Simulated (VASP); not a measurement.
Runs of VASP 6.6.1 on NaF. It takes space group Pm-3m (No. 221, cubic). The conventional cell has a = 2.793 Å, b = 2.793 Å, c = 2.793 Å, α = 90.00°, β = 90.00°, γ = 90.00°. Na (site symmetry m-3m) has 8 F at 2.42 Å and 6 Na at 2.79 Å within 3.2 Å. F (site symmetry m-3m) has 8 Na at 2.42 Å and 6 F at 2.79 Å within 3.2 Å. 

```tsv
level	potentials or basis	k mesh	cutoff (eV)	gap on the mesh (eV)	pressure (GPa)
PBEsol	VASP PAW PBE potentials, release 64 (Na_pv, F)	4 × 4 × 4	600	5.98	(b)
PBE	VASP PAW PBE potentials, release 64 (Na_pv, F)	10 × 10 × 10	600	6.11	4.1
r2SCAN	VASP PAW PBE potentials, release 64 (Na_pv, F)	6 × 6 × 6	660	7.12	-1.1
LDA	VASP PAW LDA potentials, release 64 (Na_pv, F)	4 × 4 × 4	600	(c)	(a)
```

Alike in all rows: task single point; no spin polarisation; cell as given; smearing gaussian 0.01 eV.

Question: Estimate the missing entries.

Answer: (a) -3.7; (b) 1.3; (c) 5.77.

Caveats: some runs use coarse meshes; the PAW data sets were made with another functional, which shifts forces and pressure a little (some runs).

A k mesh can miss the band edges.

Wall time of the runs with 2 atoms in the input: LDA single point, 3.4 s; PBEsol single point, 3.9 s; PBE single point, 12 s; r2SCAN single point, 28 s. They ran on one MPI rank of AMD EPYC 9R45 (Zen 5). The times give a sense of scale, and aren't a controlled comparison. The hosts were shared with other jobs, which can slow a run.
